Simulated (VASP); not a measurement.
# Ag (Fm-3m) in VASP: single point with PBE+D3(BJ)

Aim: the single point of Ag with PBE+D3(BJ).

Everything below comes from runs of VASP 6.6.1. Logs are shortened: lines on timing, memory, paths and dates and some standing lists are left out, and cuts for length are marked.

**1. The cell of the first run**

Symmetry: Fm-3m, No. 225, cubic system. Conventional cell: a = 4.074 Å, b = 4.074 Å, c = 4.074 Å, α = 90.00°, β = 90.00°, γ = 90.00°. Ag (site symmetry m-3m) has 12 Ag at 2.88 Å within 3.8 Å.

**2. Single point, PBE+D3(BJ)**

Input file INCAR:

```
ALGO = Normal
EDIFF = 1E-6
ENCUT = 500
GGA = PE
GGA_COMPAT = False
ISIF = 2
ISMEAR = 0
IVDW = 12
LASPH = True
LCHARG = True
LELF = True
LREAL = False
LVHAR = True
LWAVE = False
NBANDS = 12
NELM = 120
PREC = Accurate
SIGMA = 0.1
```

Input file KPOINTS:

```
k-points
0
Gamma
  18 18 18
```

Input file POSCAR:

```
Ag
1.0
    0.0000000000      2.0369615286      2.0369615286
    2.0369615286      0.0000000000      2.0369615286
    2.0369615286      2.0369615286      0.0000000000
Ag
1
Direct
    0.0000000000      0.0000000000      0.0000000000
```

Potentials or basis: VASP PAW PBE potentials, release 64 (Ag).

Started as:

```console
$ cat potpaw_PBE.64/Ag/POTCAR > POTCAR
$ mpirun -np 1 vasp_std > vasp.out
```

OUTCAR:

```text
EDIFF = 1E-6
   ENCUT = 500
   GGA = PE
   ISIF = 2
   ISMEAR = 0
   IVDW = 12
   LASPH = True
   LREAL = False
   NELM = 120
   PREC = Accurate
 IVDW          = 12

 ion  position               nearest neighbor table
   1  0.000  0.000  0.000-

  LATTYP: Found a face centered cubic cell.
 ALAT       =     4.0739230572

  Lattice vectors:

 A1 = (   0.0000000000,   2.0369615286,   2.0369615286)
 A2 = (   2.0369615286,   0.0000000000,   2.0369615286)
 A3 = (   2.0369615286,   2.0369615286,   0.0000000000)

Analysis of symmetry for initial positions (statically):
=====================================================================
 Subroutine PRICEL returns:
 Original cell was already a primitive cell.

 Routine SETGRP: Setting up the symmetry group for a
 face centered cubic supercell.

 Subroutine GETGRP returns: Found 48 space group operations
 (whereof 48 operations were pure point group operations)
 out of a pool of 48 trial point group operations.

The static configuration has the point symmetry O_h .

Analysis of symmetry for dynamics (positions and initial velocities):
=====================================================================
 Subroutine PRICEL returns:
 Original cell was already a primitive cell.

 Routine SETGRP: Setting up the symmetry group for a
 face centered cubic supercell.

 Subroutine GETGRP returns: Found 48 space group operations
 (whereof 48 operations were pure point group operations)
 out of a pool of 48 trial point group operations.

The dynamic configuration has the point symmetry O_h .

 Subroutine INISYM returns: Found 48 space group operations
 (whereof 48 operations are pure point group operations),
 and found     1 'primitive' translations

----------------------------------------------------------------------------------------

                                     Primitive cell

  volume of cell :      16.9036

  direct lattice vectors                    reciprocal lattice vectors
     0.000000000  2.036961529  2.036961529    -0.245463644  0.245463644  0.245463644
     2.036961529  0.000000000  2.036961529     0.245463644 -0.245463644  0.245463644
     2.036961529  2.036961529  0.000000000     0.245463644  0.245463644 -0.245463644

  length of vectors
     2.880698620  2.880698620  2.880698620     0.425155503  0.425155503  0.425155503

  position of ions in fractional coordinates (direct lattice)
     0.000000000  0.000000000  0.000000000

  ion indices of the primitive-cell ions
   primitive index   ion index
                 1           1

----------------------------------------------------------------------------------------

 KPOINTS: k-points

Automatic generation of k-mesh.
 Grid dimensions read from file:
 generate k-points for:   18   18   18

 Generating k-lattice:

  Cartesian coordinates                     Fractional coordinates (reciprocal lattice)
    -0.013636869  0.013636869  0.013636869     0.055555556  0.000000000  0.000000000
     0.013636869 -0.013636869  0.013636869     0.000000000  0.055555556  0.000000000
     0.013636869  0.013636869 -0.013636869     0.000000000  0.000000000  0.055555556

  Length of vectors
     0.023619750  0.023619750  0.023619750

  Shift w.r.t. Gamma in fractional coordinates (k-lattice)
     0.000000000  0.000000000  0.000000000

 Subroutine IBZKPT returns following result:
 ===========================================

 Found    195 irreducible k-points:

 Following reciprocal coordinates:
            Coordinates               Weight
  0.000000  0.000000  0.000000      1.000000
  0.055556  0.000000  0.000000      8.000000
  0.111111  0.000000  0.000000      8.000000
  0.166667  0.000000  0.000000      8.000000
  0.222222  0.000000  0.000000      8.000000
  0.277778  0.000000  0.000000      8.000000
[... 16 lines left out ...]
 -0.277778  0.055556  0.000000     24.000000
 -0.222222  0.055556  0.000000     24.000000
 [... further k-points ...]
   k-points           NKPTS =    195   k-points in BZ     NKDIM =    195   number of bands    NBANDS=     12
   number of dos      NEDOS =    301   number of ions     NIONS =      1
   total plane-waves  NPLWV =  13824
   dimension x,y,z NGX =    24 NGY =   24 NGZ =   24
   dimension x,y,z NGXF=    48 NGYF=   48 NGZF=   48
   ions per type =               1
   NGX,Y,Z   is equivalent  to a cutoff of  13.85, 13.85, 13.85 a.u.
   NGXF,Y,Z  is equivalent  to a cutoff of  27.70, 27.70, 27.70 a.u.
 SYSTEM =  unknown system
   PREC   = accura    normal or accurate (medium, high low for compatibility)
   ISTART =      0    job   : 0-new  1-cont  2-samecut
   ICHARG =      2    charge: 1-file 2-atom 10-const
   ISPIN  =      1    spin polarized calculation?
   LNONCOLLINEAR =      F non collinear calculations
   LSORBIT =      F    spin-orbit coupling
   LASPH  =      T    aspherical Exc in radial PAW
   ENCUT  =  500.0 eV  36.75 Ry    6.06 a.u.   5.25  5.25  5.25*2*pi/ulx,y,z
   NELM   =    120;   NELMIN=  2; NELMDL= -5     # of ELM steps
   EDIFF  = 0.1E-05   stopping-criterion for ELM
   LREAL  =      F    real-space projection
[... 7 lines left out ...]
   TEBEG  =    0.0;   TEEND  =   0.0 temperature during run
   PSTRESS=    0.0 pullay stress
   NELECT =      11.0000    total number of electrons
   NUPDOWN=      -1.0000    fix difference up-down
   EMIN   =  10.00;   EMAX   =-10.00  energy-range for DOS
   EFERMI =   0.00;   METHOD = LEGACY
   ISMEAR =     0;   SIGMA  =   0.10  broadening in eV -4-tet -1-fermi 0-gaus
   EFERMI_NEDOS =   21; number of points for ismear=-14 and -15
   IALGO  =     38    algorithm
   IMIX   =      4    mixing-type and parameters
     AMIX     =   0.40;   BMIX     =  1.00
     AMIX_MAG =   1.60;   BMIX_MAG =  1.00
  volume/ion in A,a.u.               =      16.90       114.07
  Fermi-wavevector in a.u.,A,eV,Ry     =   1.418664  2.680886 27.383190  2.012608
  Thomas-Fermi vector in A             =   2.539766
   LORBIT       =      0    0 simple, 1 ext, 2 COOP (PROOUT), +10 PAW based schemes
   GGA     = PE    functional components
   LHFCALC =     F    Hartree Fock is set to
   AEXX    =    0.0000 exact exchange contribution
   IVDW    =    12    specifies the selected vdW correction
   LEPSILON=     F    determine dielectric tensor
   LRPA    =     F    only Hartree local field effects (RPA)
 non-spin polarized calculation
 Gauss-broadening in eV      SIGMA  =   0.10
  energy-cutoff  :      500.00
  volume of cell :       16.90
 maximum number of plane-waves:       444
 NGX is ok and might be reduce to    24

 number of electron      10.9999999 magnetization

 Free energy of the ion-electron system (eV)
  ---------------------------------------------------
  ext. energy  EPLUGINS =         0.00000000
  ---------------------------------------------------
  free energy    TOTEN  =        -2.70546463 eV

  energy without entropy =       -2.70449013  energy(sigma->0) =       -2.70497738

 E-fermi :   8.5225     XC(G=0): -12.2615

 val. band max:        8.4845124280   @ k =   0.5000   0.1667   0.0556
 cond. band min:       8.6615641960   @ k =   0.5000   0.3333   0.1111
 fundamental gap:      0.1770517680
 Fermi energy:         8.5224525297

 k-point     1 :       0.0000    0.0000    0.0000
  band No.  band energies     occupation
      1       0.7194      2.00000
      2       3.7137      2.00000
      3       3.7137      2.00000
      4       3.7137      2.00000
      5       4.7637      2.00000
      6       4.7637      2.00000
      7      24.5944      0.00000
      8      28.2241      0.00000
      9      28.2241      0.00000
     10      28.2241      0.00000
     11      33.0515      0.00000
     12      34.2511      0.00000

 k-point     2 :       0.0556    0.0000    0.0000
  band No.  band energies     occupation
      1       0.8169      2.00000
      2       3.6907      2.00000
      3       3.7411      2.00000
      4       3.7411      2.00000
      5       4.7530      2.00000
      6       4.7530      2.00000
      7      24.6194      0.00000
      8      27.3830      0.00000
      9      28.2678      0.00000
     10      28.2678      0.00000
     11      33.1896      0.00000
     12      34.1287      0.00000

 k-point     3 :       0.1111    0.0000    0.0000
  band No.  band energies     occupation
      1       1.0985      2.00000
      2       3.6370      2.00000
      3       3.8123      2.00000
      4       3.8123      2.00000
      5       4.7319      2.00000
      6       4.7319      2.00000
      7      24.3963      0.00000
      8      25.9624      0.00000
      9      28.3754      0.00000
     10      28.3754      0.00000
     11      32.3466      0.00000
     12      33.7105      0.00000

 k-point     4 :       0.1667    0.0000    0.0000
  band No.  band energies     occupation
      1       1.5197      2.00000
      2       3.6093      2.00000
      3       3.8915      2.00000
      4       3.8915      2.00000
      5       4.7360      2.00000
      6       4.7360      2.00000
      7      22.9147      0.00000
      8      25.5052      0.00000
      9      28.4729      0.00000
     10      28.4729      0.00000
     11      31.5846      0.00000
     12      33.0032      0.00000

 k-point     5 :       0.2222    0.0000    0.0000
  band No.  band energies     occupation
      1       1.9538      2.00000
      2       3.7491      2.00000
      3       3.9254      2.00000
      4       3.9254      2.00000
      5       4.8151      2.00000
      6       4.8151      2.00000
      7      20.8376      0.00000
      8      25.3460      0.00000
      9      28.4319      0.00000
     10      28.4319      0.00000
     11      31.3928      0.00000
     12      32.2502      0.00000

 k-point     6 :       0.2778    0.0000    0.0000
  band No.  band energies     occupation
      1       2.1934      2.00000
      2       3.8938      2.00000
      3       3.8938      2.00000
      4       4.2739      2.00000
      5       4.9813      2.00000
      6       4.9813      2.00000
      7      18.6840      0.00000
      8      25.0029      0.00000
      9      28.1260      0.00000
     10      28.1260      0.00000
     11      31.7387      0.00000
     12      31.7416      0.00000

 k-point     7 :       0.3333    0.0000    0.0000
  band No.  band energies     occupation
      1       2.2210      2.00000
      2       3.8262      2.00000
      3       3.8262      2.00000
      4       5.1898      2.00000
      5       5.1898      2.00000
      6       5.1987      2.00000
      7      16.5782      0.00000
      8      24.5649      0.00000
      9      27.5968      0.00000
     10      27.5968      0.00000
     11      31.5338      0.00000
     12      31.5338      0.00000

 k-point     8 :       0.3889    0.0000    0.0000
  band No.  band energies     occupation
      1       2.1704      2.00000
      2       3.7571      2.00000
      3       3.7571      2.00000
      4       5.3849      2.00000
      5       5.3849      2.00000
      6       6.3542      2.00000
      7      14.6147      0.00000
      8      24.1752      0.00000
      9      27.0478      0.00000
     10      27.0478      0.00000
     11      31.5028      0.00000
     12      31.5028      0.00000
[... 166 lines left out ...]
 k-point    20 :      -0.4444    0.0556    0.0000
  band No.  band energies     occupation
      1       2.1650      2.00000
      2       3.6679      2.00000
      3       3.7388      2.00000
      4       5.3765      2.00000
      5       5.5097      2.00000
      6       8.1093      2.00000
      7      12.5986      0.00000
      8      23.7769      0.00000
      9      25.7986      0.00000
     10      26.5098      0.00000
     11      31.7298      0.00000
     12      31.9529      0.00000

 k-point    21 :      -0.3889    0.0556    0.0000
  band No.  band energies     occupation
      1       2.2092      2.00000
      2       3.7140      2.00000
      3       3.7729      2.00000
      4       5.2528      2.00000
      5       5.3561      2.00000
      6       7.0674      2.00000
      7      14.0665      0.00000
      8      23.9249      0.00000
      9      25.8794      0.00000
     10      27.1835      0.00000
     11      31.5584      0.00000
     12      31.8464      0.00000

 k-point    22 :      -0.3333    0.0556    0.0000
  band No.  band energies     occupation
      1       2.2695      2.00000
      2       3.7827      2.00000
      3       3.8352      2.00000
      4       4.9275      2.00000
      5       5.1417      2.00000
      6       6.0432      2.00000
      7      15.9612      0.00000
      8      24.1928      0.00000
      9      26.2168      0.00000
     10      28.1153      0.00000
     11      31.3434      0.00000
     12      31.5083      0.00000

 k-point    23 :      -0.2778    0.0556    0.0000
  band No.  band energies     occupation
      1       2.2892      2.00000
      2       3.8465      2.00000
      3       3.9094      2.00000
      4       4.3421      2.00000
      5       4.9088      2.00000
      6       5.4157      2.00000
      7      18.0347      0.00000
      8      24.5244      0.00000
      9      26.7371      0.00000
     10      29.1917      0.00000
     11      30.9143      0.00000
     12      31.1404      0.00000

 k-point    24 :      -0.2222    0.0556    0.0000
  band No.  band energies     occupation
      1       2.1408      2.00000
      2       3.7214      2.00000
      3       3.9615      2.00000
      4       3.9804      2.00000
      5       4.7147      2.00000
      6       5.0866      2.00000
      7      20.1848      0.00000
      8      24.8389      0.00000
      9      27.2799      0.00000
     10      29.8777      0.00000
     11      30.4022      0.00000
     12      31.4178      0.00000

 [... further k-points ...]

------------------------ aborting loop because EDIFF is reached ----------------------------------------

 Edisp (eV)   -0.59420

 E8    (eV) :    -0.2597

  FORCE on cell =-STRESS in cart. coord.  units (eV):
  Direction    XX          YY          ZZ          XY          YZ          ZX
  --------------------------------------------------------------------------------------
  -------------------------------------------------------------------------------------
  Total      -0.02078    -0.02078    -0.02078    -0.00000     0.00000    -0.00000
  in kB      -1.96941    -1.96941    -1.96941    -0.00000     0.00000    -0.00000
  external pressure =       -1.97 kB  Pullay stress =        0.00 kB

 VOLUME and BASIS-vectors are now :
 -----------------------------------------------------------------------------
  energy-cutoff  :      500.00
  volume of cell :       16.90
      direct lattice vectors                 reciprocal lattice vectors
     0.000000000  2.036961529  2.036961529    -0.245463644  0.245463644  0.245463644
     2.036961529  0.000000000  2.036961529     0.245463644 -0.245463644  0.245463644
     2.036961529  2.036961529  0.000000000     0.245463644  0.245463644 -0.245463644

 POSITION                                       TOTAL-FORCE (eV/Angst)
 -----------------------------------------------------------------------------------
      0.00000      0.00000      0.00000         0.000000      0.000000      0.000000
 -----------------------------------------------------------------------------------
    total drift:                               -0.000000      0.000000      0.000000

  FREE ENERGIE OF THE ION-ELECTRON SYSTEM (eV)
  ---------------------------------------------------
  free  energy   TOTEN  =        -3.2996600004 eV

  energy  without entropy=       -3.2986855061  energy(sigma->0) =       -3.29917275
```

Wall time 22 s (1 thread of Intel Xeon (Emerald Rapids), shared host); peak memory 0.17 GiB.

What came out:

```
Free energy                : -3.2997 eV
Pressure                   : -0.2 GPa
Band gap on the k mesh     : zero (an odd number of electrons rules out a gap without spin polarisation)
Dispersion energy per atom : -0.594 eV
```

The gap in the log of VASP goes by the Fermi energy; the results here count the filled bands.